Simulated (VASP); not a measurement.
A run of VASP 6.6.1 is set up as follows.

INCAR

```
  PREC = Accurate
  ENCUT = 600
  EDIFF = 1E-6
  ISMEAR = -1
  SIGMA = 0.1
  LREAL = F
  LASPH = T
  NELM = 120
  ALGO = Normal
  ISIF = 2
  LWAVE = F
  LCHARG = T
  GGA = PS
  LELF = T
  LVHAR = T
  NBANDS = 24
  GGA_COMPAT = F
```

File KPOINTS:

```
Automatic mesh
0
Gamma
  4 4 1
```

File POSCAR:

```
Sr3Mg
1.0
    4.2078400000      0.0000000000      0.0000000000
   -2.1039200000      3.6440900000      0.0000000000
    0.0000000000      0.0000000000     12.3733500000
Sr Mg
3 1
Direct
    0.6668578573      0.3318874869      0.0007124693
   -0.0019149557     -0.0024091076      0.2843488567
   -0.0008068968      0.0020030579      0.7148440925
    0.6757897535      0.3400094558      0.5003409685
```

Potentials or basis: VASP PAW PBE potentials, release 64 (Sr_sv, Mg).

The run is started by

```bash
$ cat potpaw_PBE.64/Sr_sv/POTCAR potpaw_PBE.64/Mg/POTCAR > POTCAR
$ mpirun -np 1 vasp_std > vasp.out
```

Estimate the pressure.

-0.5 GPa.

Predict the largest force.

0.070 eV/Å.

Forces on the atoms (eV/Å):
```
Sr  -0.003  0.002 -0.018
Sr   0.014  0.016 -0.034
Sr   0.017  0.006  0.068
Mg  -0.028 -0.024 -0.016
```

Caveat: the k points lie up to 0.51 Å⁻¹ apart; the PAW data sets were made with another functional, which shifts forces and pressure a little.

The PBEsol single point behind this (4 atoms in its input) took 57 s on one MPI rank of Intel Xeon 8481C. The host was shared, so the time is rough.
